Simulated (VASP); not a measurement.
# Y (P6_3/mmc) in VASP: single point with r2SCAN

Aim: the single point of Y with r2SCAN.

Everything below comes from runs of VASP 6.6.1. Logs are shortened: lines on timing, memory, paths and dates and some standing lists are left out, and cuts for length are marked.

## (1) The cell of the first run

The structure is hexagonal, space group P6_3/mmc (No. 194). Conventional cell: a = 3.639 Å, b = 3.639 Å, c = 11.638 Å, α = 90.00°, β = 90.00°, γ = 120.00°. Within 4.7 Å of Y (site symmetry -3m) lie 12 Y at 3.59 to 3.64 Å. Y (site symmetry -6m2) has 12 Y at 3.59 to 3.64 Å within 4.7 Å.

## (2) Single point, r2SCAN

POSCAR

```
Y
1.0
    3.6389209197      0.0000000000      0.0000000000
   -1.8194604598      3.1513979588      0.0000000000
    0.0000000000      0.0000000000     11.6380668498
Y
4
Direct
    0.0000000000      0.0000000000      0.0000000000
    0.3333333333      0.6666666667      0.2500000000
    0.0000000000      0.0000000000      0.5000000000
    0.6666666667      0.3333333333      0.7500000000
```

INCAR.step1

```
PREC = Accurate
ENCUT = 520
ISMEAR = -1
SIGMA = 0.1
LREAL = False
LASPH = True
NELM = 60
NBANDS = 30
GGA = PE
ALGO = Normal
EDIFF = 1E-4
LWAVE = True
LCHARG = False
```

INCAR.step2

```
PREC = Accurate
ENCUT = 520
EDIFF = 1E-7
ISMEAR = -1
SIGMA = 0.1
LREAL = False
LASPH = True
NELM = 60
ALGO = Normal
ISIF = 2
LWAVE = False
LCHARG = True
METAGGA = R2SCAN
LMIXTAU = True
LELF = True
LVHAR = True
NBANDS = 30
ISTART = 1
```

KPOINTS

```
regular mesh
0
Gamma
  14 14 4
```

Potentials or basis: VASP PAW PBE potentials, release 64 (Y_sv).

Started as:

```sh
cat potpaw_PBE.64/Y_sv/POTCAR > POTCAR
cp INCAR.step1 INCAR
mpirun -np 1 vasp_std > vasp.out
cp INCAR.step2 INCAR
mpirun -np 1 vasp_std > vasp.out
```

OUTCAR:

```text
PREC = Accurate
   ENCUT = 520
   EDIFF = 1E-7
   ISMEAR = -1
   LREAL = False
   LASPH = True
   NELM = 60
   ISIF = 2
   METAGGA = R2SCAN
   ISTART = 1

 ion  position               nearest neighbor table
   1  0.000  0.000  0.000-   2 3.59   4 3.59   2 3.59   4 3.59   4 3.59   2 3.59
   2  0.333  0.667  0.250-   1 3.59   3 3.59   1 3.59   3 3.59   1 3.59   3 3.59
   3  0.000  0.000  0.500-   2 3.59   4 3.59   2 3.59   4 3.59   4 3.59   2 3.59
   4  0.667  0.333  0.750-   1 3.59   3 3.59   1 3.59   3 3.59   1 3.59   3 3.59

  LATTYP: Found a hexagonal cell.
 ALAT       =     3.6389209197
 C/A-ratio  =     3.1982192267

  Lattice vectors:

 A1 = (   3.6389209197,   0.0000000000,   0.0000000000)
 A2 = (  -1.8194604598,   3.1513979588,   0.0000000000)
 A3 = (   0.0000000000,   0.0000000000,  11.6380668498)

Analysis of symmetry for initial positions (statically):
=====================================================================
 Subroutine PRICEL returns:
 Original cell was already a primitive cell.

 Routine SETGRP: Setting up the symmetry group for a
 hexagonal supercell.

 Subroutine GETGRP returns: Found 24 space group operations
 (whereof 12 operations were pure point group operations)
 out of a pool of 24 trial point group operations.

The static configuration has the point symmetry D_3d.
 The point group associated with its full space group is D_6h.

Analysis of symmetry for dynamics (positions and initial velocities):
=====================================================================
 Subroutine PRICEL returns:
 Original cell was already a primitive cell.

 Routine SETGRP: Setting up the symmetry group for a
 hexagonal supercell.

 Subroutine GETGRP returns: Found 24 space group operations
 (whereof 12 operations were pure point group operations)
 out of a pool of 24 trial point group operations.

The dynamic configuration has the point symmetry D_3d.
 The point group associated with its full space group is D_6h.

 Subroutine INISYM returns: Found 24 space group operations
 (whereof 12 operations are pure point group operations),
 and found     1 'primitive' translations

----------------------------------------------------------------------------------------

                                     Primitive cell

  volume of cell :     133.4617

  direct lattice vectors                    reciprocal lattice vectors
     3.638920920  0.000000000  0.000000000     0.274806741  0.158659746  0.000000000
    -1.819460460  3.151397959  0.000000000     0.000000000  0.317319492  0.000000000
     0.000000000  0.000000000 11.638066850     0.000000000  0.000000000  0.085924923

  length of vectors
     3.638920920  3.638920920 11.638066850     0.317319492  0.317319492  0.085924923

  position of ions in fractional coordinates (direct lattice)
     0.000000000  0.000000000  0.000000000
     0.333333333  0.666666667  0.250000000
     0.000000000  0.000000000  0.500000000
     0.666666667  0.333333333  0.750000000

  ion indices of the primitive-cell ions
   primitive index   ion index
                 1           1
                 2           2
                 3           3
                 4           4

----------------------------------------------------------------------------------------

 KPOINTS: regular mesh

Automatic generation of k-mesh.
 Grid dimensions read from file:
 generate k-points for:   14   14    4

 Generating k-lattice:

  Cartesian coordinates                     Fractional coordinates (reciprocal lattice)
     0.019629053  0.011332839  0.000000000     0.071428571  0.000000000  0.000000000
     0.000000000  0.022665678  0.000000000     0.000000000  0.071428571  0.000000000
     0.000000000  0.000000000  0.021481231     0.000000000  0.000000000  0.250000000

  Length of vectors
     0.022665678  0.022665678  0.021481231

  Shift w.r.t. Gamma in fractional coordinates (k-lattice)
     0.000000000  0.000000000  0.000000000

 Subroutine IBZKPT returns following result:
 ===========================================

 Found     72 irreducible k-points:

 Following reciprocal coordinates:
            Coordinates               Weight
  0.000000  0.000000  0.000000      1.000000
  0.071429  0.000000  0.000000      6.000000
  0.142857  0.000000  0.000000      6.000000
  0.214286 -0.000000  0.000000      6.000000
  0.285714 -0.000000  0.000000      6.000000
  0.357143  0.000000  0.000000      6.000000
[... 16 lines left out ...]
  0.285714  0.285714  0.000000      6.000000
  0.357143  0.285714  0.000000      6.000000
 [... further k-points ...]
   k-points           NKPTS =     72   k-points in BZ     NKDIM =     72   number of bands    NBANDS=     30
   number of dos      NEDOS =    301   number of ions     NIONS =      4
   total plane-waves  NPLWV =  70560
   dimension x,y,z NGX =    28 NGY =   28 NGZ =   90
   dimension x,y,z NGXF=    56 NGYF=   56 NGZF=  180
   ions per type =               4
   NGX,Y,Z   is equivalent  to a cutoff of  12.79, 12.79, 12.86 a.u.
   NGXF,Y,Z  is equivalent  to a cutoff of  25.58, 25.58, 25.71 a.u.
 SYSTEM =  unknown system
   PREC   = accura    normal or accurate (medium, high low for compatibility)
   ISTART =      1    job   : 0-new  1-cont  2-samecut
   ICHARG =      0    charge: 1-file 2-atom 10-const
   ISPIN  =      1    spin polarized calculation?
   LNONCOLLINEAR =      F non collinear calculations
   LSORBIT =      F    spin-orbit coupling
   LASPH  =      T    aspherical Exc in radial PAW
   ENCUT  =  520.0 eV  38.22 Ry    6.18 a.u.   6.77  6.77 21.64*2*pi/ulx,y,z
   NELM   =     60;   NELMIN=  2; NELMDL=  0     # of ELM steps
   EDIFF  = 0.1E-06   stopping-criterion for ELM
   LREAL  =      F    real-space projection
   EDIFFG = 0.1E-05   stopping-criterion for IOM
   NSW    =      0    number of steps for IOM
   IBRION =     -1    ionic relax: 0-MD 1-quasi-New 2-CG
   NFREE  =      0    steps in history (QN), initial steepest desc. (CG)
   ISIF   =      2    stress and relaxation
   ISYM   =      2    0-nonsym 1-usesym 2-fastsym
   POTIM  = 0.5000    time-step for ionic-motion
   TEBEG  =    0.0;   TEEND  =   0.0 temperature during run
   PSTRESS=    0.0 pullay stress
   NELECT =      44.0000    total number of electrons
   NUPDOWN=      -1.0000    fix difference up-down
   EMIN   =  10.00;   EMAX   =-10.00  energy-range for DOS
   EFERMI =   0.00;   METHOD = LEGACY
   ISMEAR =    -1;   SIGMA  =   0.10  broadening in eV -4-tet -1-fermi 0-gaus
   EFERMI_NEDOS =   21; number of points for ismear=-14 and -15
   IALGO  =     38    algorithm
   IMIX   =      4    mixing-type and parameters
     AMIX     =   0.40;   BMIX     =  1.00
     AMIX_MAG =   1.60;   BMIX_MAG =  1.00
  volume/ion in A,a.u.               =      33.37       225.16
  Fermi-wavevector in a.u.,A,eV,Ry     =   1.130942  2.137170 17.402242  1.279029
  Thomas-Fermi vector in A             =   2.267639
   LORBIT       =      0    0 simple, 1 ext, 2 COOP (PROOUT), +10 PAW based schemes
   METAGGA = R2SCAN    functional components
   LHFCALC =     F    Hartree Fock is set to
   AEXX    =    0.0000 exact exchange contribution
   IVDW    =     0    specifies the selected vdW correction
   LEPSILON=     F    determine dielectric tensor
   LRPA    =     F    only Hartree local field effects (RPA)
 non-spin polarized calculation
  energy-cutoff  :      520.00
  volume of cell :      133.46
 maximum number of plane-waves:      3619
 NGX is ok and might be reduce to    28

 number of electron      43.9999998 magnetization

 Free energy of the ion-electron system (eV)
  ---------------------------------------------------
  ext. energy  EPLUGINS =         0.00000000
  ---------------------------------------------------
  free energy    TOTEN  =       -81.10877040 eV

  energy without entropy =      -80.88599522  energy(sigma->0) =      -80.99738281

 E-fermi :   2.9893     XC(G=0): -10.0079

 val. band max:        2.9877009848   @ k =   0.1429   0.0714   0.0000
 cond. band min:       2.9899209337   @ k =   0.2857  -0.0000   0.2500
 fundamental gap:      0.0022199490
 Fermi energy:         2.9892691536

 k-point     1 :       0.0000    0.0000    0.0000
  band No.  band energies     occupation
      1     -41.2421      2.00000
      2     -41.2125      2.00000
      3     -41.2018      2.00000
      4     -41.1719      2.00000
      5     -20.8563      2.00000
      6     -20.5887      2.00000
[... 22 lines left out ...]
     29       5.2676      0.00000
     30       5.2677      0.00000

 k-point     2 :       0.0714    0.0000    0.0000
  band No.  band energies     occupation
      1     -41.2395      2.00000
      2     -41.2106      2.00000
      3     -41.1999      2.00000
      4     -41.1708      2.00000
      5     -20.8471      2.00000
      6     -20.5916      2.00000
[... 22 lines left out ...]
     29       5.3500      0.00000
     30       5.3623      0.00000

 k-point     3 :       0.1429    0.0000    0.0000
  band No.  band energies     occupation
      1     -41.2319      2.00000
      2     -41.2052      2.00000
      3     -41.1945      2.00000
      4     -41.1676      2.00000
      5     -20.8208      2.00000
      6     -20.6038      2.00000
[... 22 lines left out ...]
     29       5.2861      0.00000
     30       5.6478      0.00000

 k-point     4 :       0.2143   -0.0000    0.0000
  band No.  band energies     occupation
      1     -41.2206      2.00000
      2     -41.1975      2.00000
      3     -41.1867      2.00000
      4     -41.1634      2.00000
      5     -20.7810      2.00000
      6     -20.6335      2.00000
[... 22 lines left out ...]
     29       5.3945      0.00000
     30       5.5206      0.00000

 k-point     5 :       0.2857   -0.0000    0.0000
  band No.  band energies     occupation
      1     -41.2074      2.00000
      2     -41.1888      2.00000
      3     -41.1780      2.00000
      4     -41.1594      2.00000
      5     -20.7412      2.00000
      6     -20.6896      2.00000
[... 22 lines left out ...]
     29       5.1365      0.00000
     30       5.8397      0.00000
[... 526 lines left out ...]
     29       5.2832      0.00000
     30       5.5232      0.00000

 k-point    22 :       0.3571    0.2143    0.0000
  band No.  band energies     occupation
      1     -41.1744      2.00000
      2     -41.1708      2.00000
      3     -41.1599      2.00000
      4     -41.1563      2.00000
      5     -20.7689      2.00000
      6     -20.7565      2.00000
[... 22 lines left out ...]
     29       5.3778      0.00000
     30       5.7749      0.00000

 k-point    23 :       0.2857    0.2857    0.0000
  band No.  band energies     occupation
      1     -41.1733      2.00000
      2     -41.1704      2.00000
      3     -41.1594      2.00000
      4     -41.1565      2.00000
      5     -20.7459      2.00000
      6     -20.7315      2.00000
[... 22 lines left out ...]
     29       5.5175      0.00000
     30       5.5662      0.00000

 k-point    24 :       0.3571    0.2857    0.0000
  band No.  band energies     occupation
      1     -41.1698      2.00000
      2     -41.1692      2.00000
      3     -41.1582      2.00000
      4     -41.1576      2.00000
      5     -20.7395      2.00000
      6     -20.7170      2.00000
[... 22 lines left out ...]
     29       5.5856      0.00000
     30       5.6862      0.00000

 [... further k-points ...]

------------------------ aborting loop because EDIFF is reached ----------------------------------------

  FORCE on cell =-STRESS in cart. coord.  units (eV):
  Direction    XX          YY          ZZ          XY          YZ          ZX
  --------------------------------------------------------------------------------------
  -------------------------------------------------------------------------------------
  Total        0.0728150      0.0728150      0.0432494      0.0000000      0.0000000      0.0000000
  in kB        0.8741274      0.8741274      0.5191996      0.0000000      0.0000000      0.0000000
  external PRESSURE =       0.7558181 kB  Pullay stress =       0.0000000 kB

 VOLUME and BASIS-vectors are now :
 -----------------------------------------------------------------------------
  energy-cutoff  :      520.00
  volume of cell :      133.46
      direct lattice vectors                 reciprocal lattice vectors
     3.638920920  0.000000000  0.000000000     0.274806741  0.158659746  0.000000000
    -1.819460460  3.151397959  0.000000000     0.000000000  0.317319492  0.000000000
     0.000000000  0.000000000 11.638066850     0.000000000  0.000000000  0.085924923

 POSITION                                       TOTAL-FORCE (eV/Angst)
 -----------------------------------------------------------------------------------
      0.00000      0.00000      0.00000         0.000000      0.000000     -0.000000
     -0.00000      2.10093      2.90952        -0.000000      0.000000      0.000000
      0.00000      0.00000      5.81903         0.000000      0.000000     -0.000000
      1.81946      1.05047      8.72855         0.000000     -0.000000      0.000000
 -----------------------------------------------------------------------------------
    total drift:                                0.000000     -0.000000      0.000000

  FREE ENERGIE OF THE ION-ELECTRON SYSTEM (eV)
  ---------------------------------------------------
  free  energy   TOTEN  =       -81.1087703969 eV

  energy  without entropy=      -80.8859952170  energy(sigma->0) =      -80.99738281
```

Wall time 59 min (1 thread of Intel Xeon 8259CL, shared host); peak memory 0.44 GiB.

What came out:

```
Free energy            : -81.1088 eV
Pressure               : 0.1 GPa
Band gap on the k mesh : zero (bands 22 and 23 overlap by 1.26 eV)
```

Caveat: the PAW data sets were made with another functional, which shifts forces and pressure a little.
